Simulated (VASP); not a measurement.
# W (R-3m) in VASP: further runs, part 2 of 2

VASP 6.6.1.

### Step 3. Single point, PBE (17.43 Å³/atom)

INCAR

```
SYSTEM = W
ALGO = Fast ; EDIFF = 1E-6
ENCUT = 520 ; GGA = PE
ISIF = 2 ; ISMEAR = 0
LASPH = .True. ; LCHARG = .False.
LREAL = .False. ; LWAVE = .False.
NBANDS = 13 ; NELM = 60
PREC = Accurate ; SIGMA = 0.15
```

KPOINTS

```
k-points
0
Gamma
  22 22 22
  0 0 0
```

POSCAR

```
W
1.0
   -1.8494780306      1.6402128979      1.6402128979
    1.6402128979     -1.8494780306      1.6402128979
    1.6402128979      1.6402128979     -1.8494780306
W
1
Direct
    0.0000000000      0.0000000000      0.0000000000
```

Potentials or basis: VASP PAW PBE potentials, release 64 (W_sv).

Command:

```bash
cat potpaw_PBE.64/W_sv/POTCAR > POTCAR
mpirun -np 1 vasp_std > vasp.out
```

OUTCAR:

```text
SYSTEM = W
   EDIFF = 1E-6
   ENCUT = 520
   GGA = PE
   ISIF = 2
   ISMEAR = 0
   LASPH = .True.
   LREAL = .False.
   NELM = 60
   PREC = Accurate

 ion  position               nearest neighbor table
   1  0.000  0.000  0.000-

  LATTYP: Found a trigonal (rhomboedric) cell.
 ALAT       =     2.9666758648
 COS(alpha) =    -0.3836738462

  Lattice vectors:

 A1 = (  -1.8494780306,   1.6402128979,   1.6402128979)
 A2 = (   1.6402128979,  -1.8494780306,   1.6402128979)
 A3 = (   1.6402128979,   1.6402128979,  -1.8494780306)

Analysis of symmetry for initial positions (statically):
=====================================================================
 Subroutine PRICEL returns:
 Original cell was already a primitive cell.

 Routine SETGRP: Setting up the symmetry group for a
 trigonal (rhombohedral) supercell.

 Subroutine GETGRP returns: Found 12 space group operations
 (whereof 12 operations were pure point group operations)
 out of a pool of 12 trial point group operations.

The static configuration has the point symmetry D_3d.

Analysis of symmetry for dynamics (positions and initial velocities):
=====================================================================
 Subroutine PRICEL returns:
 Original cell was already a primitive cell.

 Routine SETGRP: Setting up the symmetry group for a
 trigonal (rhombohedral) supercell.

 Subroutine GETGRP returns: Found 12 space group operations
 (whereof 12 operations were pure point group operations)
 out of a pool of 12 trial point group operations.

The dynamic configuration has the point symmetry D_3d.

 Subroutine INISYM returns: Found 12 space group operations
 (whereof 12 operations are pure point group operations),
 and found     1 'primitive' translations

----------------------------------------------------------------------------------------

                                     Primitive cell

  volume of cell :      17.4260

  direct lattice vectors                    reciprocal lattice vectors
    -1.849478031  1.640212898  1.640212898     0.041906957  0.328465286  0.328465286
     1.640212898 -1.849478031  1.640212898     0.328465286  0.041906957  0.328465286
     1.640212898  1.640212898 -1.849478031     0.328465286  0.328465286  0.041906957

  length of vectors
     2.966675865  2.966675865  2.966675865     0.466406562  0.466406562  0.466406562

  position of ions in fractional coordinates (direct lattice)
     0.000000000  0.000000000  0.000000000

  ion indices of the primitive-cell ions
   primitive index   ion index
                 1           1

----------------------------------------------------------------------------------------

 KPOINTS: k-points

Automatic generation of k-mesh.
 Grid dimensions read from file:
 generate k-points for:   22   22   22

 Generating k-lattice:

  Cartesian coordinates                     Fractional coordinates (reciprocal lattice)
     0.001904862  0.014930240  0.014930240     0.045454545 -0.000000000 -0.000000000
     0.014930240  0.001904862  0.014930240    -0.000000000  0.045454545 -0.000000000
     0.014930240  0.014930240  0.001904862    -0.000000000 -0.000000000  0.045454545

  Length of vectors
     0.021200298  0.021200298  0.021200298

  Shift w.r.t. Gamma in fractional coordinates (k-lattice)
     0.000000000  0.000000000  0.000000000

 Subroutine IBZKPT returns following result:
 ===========================================

 Found   1024 irreducible k-points:

 Following reciprocal coordinates:
            Coordinates               Weight
  0.000000  0.000000  0.000000      1.000000
  0.045455 -0.000000 -0.000000      6.000000
  0.090909 -0.000000 -0.000000      6.000000
  0.136364 -0.000000 -0.000000      6.000000
  0.181818 -0.000000 -0.000000      6.000000
  0.227273 -0.000000 -0.000000      6.000000
[... 16 lines left out ...]
  0.500000  0.045455 -0.000000     12.000000
 -0.454545  0.045455  0.000000     12.000000
 [... further k-points ...]
   k-points           NKPTS =   1024   k-points in BZ     NKDIM =   1024   number of bands    NBANDS=     13
   number of dos      NEDOS =    301   number of ions     NIONS =      1
   total plane-waves  NPLWV =  13824
   dimension x,y,z NGX =    24 NGY =   24 NGZ =   24
   dimension x,y,z NGXF=    48 NGYF=   48 NGZF=   48
   ions per type =               1
   NGX,Y,Z   is equivalent  to a cutoff of  13.45, 13.45, 13.45 a.u.
   NGXF,Y,Z  is equivalent  to a cutoff of  26.90, 26.90, 26.90 a.u.
 SYSTEM =  W
   PREC   = accura    normal or accurate (medium, high low for compatibility)
   ISTART =      0    job   : 0-new  1-cont  2-samecut
   ICHARG =      2    charge: 1-file 2-atom 10-const
   ISPIN  =      1    spin polarized calculation?
   LNONCOLLINEAR =      F non collinear calculations
   LSORBIT =      F    spin-orbit coupling
   LASPH  =      T    aspherical Exc in radial PAW
   ENCUT  =  520.0 eV  38.22 Ry    6.18 a.u.   5.52  5.52  5.52*2*pi/ulx,y,z
   NELM   =     60;   NELMIN=  2; NELMDL= -5     # of ELM steps
   EDIFF  = 0.1E-05   stopping-criterion for ELM
   LREAL  =      F    real-space projection
   EDIFFG = 0.1E-04   stopping-criterion for IOM
   NSW    =      0    number of steps for IOM
   IBRION =     -1    ionic relax: 0-MD 1-quasi-New 2-CG
   NFREE  =      0    steps in history (QN), initial steepest desc. (CG)
   ISIF   =      2    stress and relaxation
   ISYM   =      2    0-nonsym 1-usesym 2-fastsym
   POTIM  = 0.5000    time-step for ionic-motion
   TEBEG  =    0.0;   TEEND  =   0.0 temperature during run
   PSTRESS=    0.0 pullay stress
   NELECT =      14.0000    total number of electrons
   NUPDOWN=      -1.0000    fix difference up-down
   EMIN   =  10.00;   EMAX   =-10.00  energy-range for DOS
   EFERMI =   0.00;   METHOD = LEGACY
   ISMEAR =     0;   SIGMA  =   0.15  broadening in eV -4-tet -1-fermi 0-gaus
   EFERMI_NEDOS =   21; number of points for ismear=-14 and -15
   IALGO  =     68    algorithm
   IMIX   =      4    mixing-type and parameters
     AMIX     =   0.40;   BMIX     =  1.00
     AMIX_MAG =   1.60;   BMIX_MAG =  1.00
  volume/ion in A,a.u.               =      17.43       117.60
  Fermi-wavevector in a.u.,A,eV,Ry     =   1.521896  2.875966 31.513366  2.316167
  Thomas-Fermi vector in A             =   2.630549
   LORBIT       =      0    0 simple, 1 ext, 2 COOP (PROOUT), +10 PAW based schemes
   GGA     = PE    functional components
   LHFCALC =     F    Hartree Fock is set to
   AEXX    =    0.0000 exact exchange contribution
   IVDW    =     0    specifies the selected vdW correction
   LEPSILON=     F    determine dielectric tensor
   LRPA    =     F    only Hartree local field effects (RPA)
 non-spin polarized calculation
 RMM-DIIS sequential band-by-band and
 Gauss-broadening in eV      SIGMA  =   0.15
  energy-cutoff  :      520.00
  volume of cell :       17.43
 maximum number of plane-waves:       479
 NGX is ok and might be reduce to    24

 number of electron      14.0000000 magnetization

 Free energy of the ion-electron system (eV)
  ---------------------------------------------------
  ext. energy  EPLUGINS =         0.00000000
  ---------------------------------------------------
  free energy    TOTEN  =       -12.43391527 eV

  energy without entropy =      -12.42846621  energy(sigma->0) =      -12.43119074

 E-fermi :  10.1831     XC(G=0): -13.0666

 val. band max:       10.1827373411   @ k =  -0.3182  -0.4545   0.2727
 cond. band min:      10.1838955330   @ k =  -0.4545   0.5000   0.1818
 fundamental gap:      0.0011581919
 Fermi energy:        10.1831356218

 k-point     1 :       0.0000    0.0000    0.0000
  band No.  band energies     occupation
      1     -64.1969      2.00000
      2     -28.0492      2.00000
      3     -28.0492      2.00000
      4     -27.2690      2.00000
      5       1.0768      2.00000
      6       6.8645      2.00000
      7       9.2354      2.00000
      8       9.2354      2.00000
      9      13.3566      0.00000
     10      13.3566      0.00000
     11      22.2967      0.00000
     12      25.5162      0.00000
     13      25.5162      0.00000
[... 353 lines left out ...]
 k-point    24 :      -0.4545    0.0455    0.0000
  band No.  band energies     occupation
      1     -63.9916      2.00000
      2     -29.2285      2.00000
      3     -28.1884      2.00000
      4     -27.9239      2.00000
      5       4.6998      2.00000
      6       7.3012      2.00000
      7      10.4503      0.01178
      8      11.6351      0.00000
      9      12.1415      0.00000
     10      14.8592      0.00000
     11      21.2258      0.00000
     12      22.1963      0.00000
     13      26.7488      0.00000

 [... further k-points ...]
[... 5 lines left out ...]
  --------------------------------------------------------------------------------------
  -------------------------------------------------------------------------------------
  Total       -1.0057229     -1.0057229     -1.0057229      2.5717938      2.5717938      2.5717938
  in kB      -92.4679475    -92.4679475    -92.4679475    236.4552800    236.4552800    236.4552800
  external PRESSURE =     -92.4679475 kB  Pullay stress =       0.0000000 kB

 VOLUME and BASIS-vectors are now :
 -----------------------------------------------------------------------------
  energy-cutoff  :      520.00
  volume of cell :       17.43
      direct lattice vectors                 reciprocal lattice vectors
    -1.849478031  1.640212898  1.640212898     0.041906957  0.328465286  0.328465286
     1.640212898 -1.849478031  1.640212898     0.328465286  0.041906957  0.328465286
     1.640212898  1.640212898 -1.849478031     0.328465286  0.328465286  0.041906957

 POSITION                                       TOTAL-FORCE (eV/Angst)
 -----------------------------------------------------------------------------------
      0.00000      0.00000      0.00000        -0.000000      0.000000      0.000000
 -----------------------------------------------------------------------------------
    total drift:                                0.000000      0.000000     -0.000000

  FREE ENERGIE OF THE ION-ELECTRON SYSTEM (eV)
  ---------------------------------------------------
  free  energy   TOTEN  =       -12.4339152659 eV

  energy  without entropy=      -12.4284662140  energy(sigma->0) =      -12.43119074
```

It took 69 s on 1 thread of Intel Xeon 6975P-C (Granite Rapids), shared host; peak memory 0.32 GiB.

Results:

```
Free energy            : -12.4339 eV
Pressure               : -9.2 GPa
Band gap on the k mesh : zero (bands 7 and 8 overlap by 4.22 eV)
```

Levels at points of the mesh, in eV from the Fermi level:
```
           k point  band 3  band 4  band 5  band 6  band 7  band 8  band 9  band 10  band 11  band 12
(0.00, 0.00, 0.00)  -38.23  -37.45   -9.11   -3.32   -0.95   -0.95    3.17     3.17    12.11    15.33
(0.50, 0.00, 0.00)  -38.36  -38.09   -5.58   -3.02    1.21    1.48    1.59     5.06    10.54    12.96
(0.50, 0.50, 0.00)  -38.39  -37.49   -5.99   -4.02   -0.55    3.38    3.49     4.85     7.69    10.83
(0.50, 0.50, 0.50)  -38.48  -38.48   -5.28   -5.28    3.28    3.28    6.15     7.21     7.21     9.18
```

Caveat: the cell stands under tension; spin-orbit coupling is left out, which moves the levels of the heavy elements.

### Step 4. Single point, PBE (17.43 Å³/atom)

INCAR

```
SYSTEM = W
PREC = Accurate
ENCUT = 520
EDIFF = 1E-7
ISMEAR = 0
SIGMA = 0.15
LREAL = .FALSE.
LASPH = .TRUE.
NELM = 60
ALGO = Fast
ISIF = 2
LWAVE = .FALSE.
LCHARG = .FALSE.
GGA = PE
NBANDS = 13
```

KPOINTS

```
Automatic mesh
0
G
  22 22 22
  0 0 0
```

POSCAR

```
W
1.0
   -0.9763041750      1.7024158954      1.7024158954
    1.7024158954     -0.9763041750      1.7024158954
    1.7024158954      1.7024158954     -0.9763041750
W
1
Direct
    0.0000000000      0.0000000000      0.0000000000
```

Command:

```bash
cat potpaw_PBE.64/W_sv/POTCAR > POTCAR
mpirun -np 1 vasp_std > vasp.out
```

Run time: 72 s. Hardware: 1 thread of Intel Xeon 6975P-C (Granite Rapids), shared host; peak memory 0.31 GiB.

Results (log left out):

| Property | Result |
| --- | --- |
| Free energy | -11.5502 eV |
| Pressure | 11.9 GPa |
| Band gap on the k mesh | zero (bands 7 and 8 overlap by 2.87 eV) |

Stress tensor (GPa, compression positive):
```
11.87 -6.79 -6.79
-6.79 11.87 -6.79
-6.79 -6.79 11.87
```

Levels at points of the mesh, in eV from the Fermi level:
```
           k point  band 4  band 5  band 6  band 7  band 8  band 9  band 10  band 11
(0.00, 0.00, 0.00)  -37.59   -8.86   -4.52   -4.52    4.62    4.96     4.96    14.48
(0.50, 0.00, 0.00)  -37.46   -5.29   -3.58   -0.75    0.95    1.21     5.27     9.80
(0.50, 0.50, 0.00)  -37.39   -5.90   -3.11    1.63    2.02    4.25     5.76     7.77
(0.50, 0.50, 0.50)  -38.61   -4.48   -4.48   -3.43    7.14    8.03     8.03    11.34
```

Caveat: the cell stands under pressure; spin-orbit coupling is left out, which moves the levels of the heavy elements.

### Step 5. Single point, PBE (18.07 Å³/atom)

This run uses another cell than the first one, of 18.07 Å³/atom.

INCAR

```
SYSTEM = W
ALGO = Fast
EDIFF = 1E-6
ENCUT = 520
GGA = PE
ISIF = 2
ISMEAR = 0
LASPH = .TRUE.
LCHARG = .FALSE.
LREAL = .FALSE.
LWAVE = .FALSE.
NBANDS = 13
NELM = 60
PREC = Accurate
SIGMA = 0.15
```

KPOINTS

```
k-points
0
G
  22 22 22
  0 0 0
```

POSCAR

```
W
1.0
   -1.2132258147      1.6834534087      1.6834534087
    1.6834534087     -1.2132258147      1.6834534087
    1.6834534087      1.6834534087     -1.2132258147
W
1
Direct
    0.0000000000      0.0000000000      0.0000000000
```

Command:

```bash
cat potpaw_PBE.64/W_sv/POTCAR > POTCAR
mpirun -np 1 vasp_std > vasp.out
```

Wall time 66 s (1 thread of Intel Xeon 6975P-C (Granite Rapids), shared host); peak memory 0.32 GiB.

It converged, with:

```
Free energy            : -12.0262 eV
Pressure               : -7.4 GPa
Band gap on the k mesh : zero (bands 7 and 8 overlap by 2.52 eV)
```

Stress tensor (GPa, compression positive):
```
 -7.37 -12.62 -12.62
-12.62  -7.37 -12.62
-12.62 -12.62  -7.37
```

Levels at points of the mesh, in eV from the Fermi level:
| k point | band 3 | band 4 | band 5 | band 6 | band 7 | band 8 | band 9 | band 10 | band 11 | band 12 |
| --- | --- | --- | --- | --- | --- | --- | --- | --- | --- | --- |
| (0.00, 0.00, 0.00) | -37.80 | -37.80 | -8.84 | -3.71 | -3.71 | 2.79 | 3.79 | 3.79 | 13.26 | 13.26 |
| (0.50, 0.00, 0.00) | -37.97 | -37.73 | -5.50 | -3.48 | -0.77 | 1.58 | 2.09 | 3.98 | 9.12 | 13.43 |
| (0.50, 0.50, 0.00) | -38.78 | -37.77 | -5.51 | -3.36 | 1.47 | 2.07 | 2.59 | 6.70 | 7.25 | 12.16 |
| (0.50, 0.50, 0.50) | -38.84 | -38.60 | -4.73 | -4.73 | -1.29 | 6.69 | 6.69 | 6.80 | 9.19 | 9.19 |

Caveat: the cell stands under tension; spin-orbit coupling is left out, which moves the levels of the heavy elements.

### Step 6. Summary

| cell | further INCAR settings | gap on the mesh (eV) | pressure (GPa) |
| --- | --- | --- | --- |
| a = 3.313 Å, angles 116.4°, 1 atom | ALGO = Fast; EDIFF = 1e-06; NBANDS = 13 | none | 125.4 |
| a = 2.967 Å, angles 112.6°, 1 atom | ALGO = Fast; EDIFF = 1e-06; NBANDS = 13 | none | -9.2 |
| a = 2.598 Å, angles 93.6°, 1 atom | ALGO = Fast; EDIFF = 1e-07; NBANDS = 13 | none | 11.9 |
| a = 2.672 Å, angles 100.1°, 1 atom | ALGO = Fast; EDIFF = 1e-06; NBANDS = 13 | none | -7.4 |

Alike in all rows: task single point; level PBE; potentials or basis VASP PAW PBE potentials, release 64 (W_sv); no spin polarisation; k mesh 22 × 22 × 22; cutoff (eV) 520; smearing gaussian 0.15 eV.

Caveats: spin-orbit coupling is left out, which moves the levels of the heavy elements; the cell stands under pressure (at least some runs); the cell stands under tension (at least some runs); atoms lie so close that the PAW spheres overlap strongly, which falsifies energies and pressures (at least some runs).

Total energies depend on the potentials used, so only differences within one code and one set of settings carry meaning.
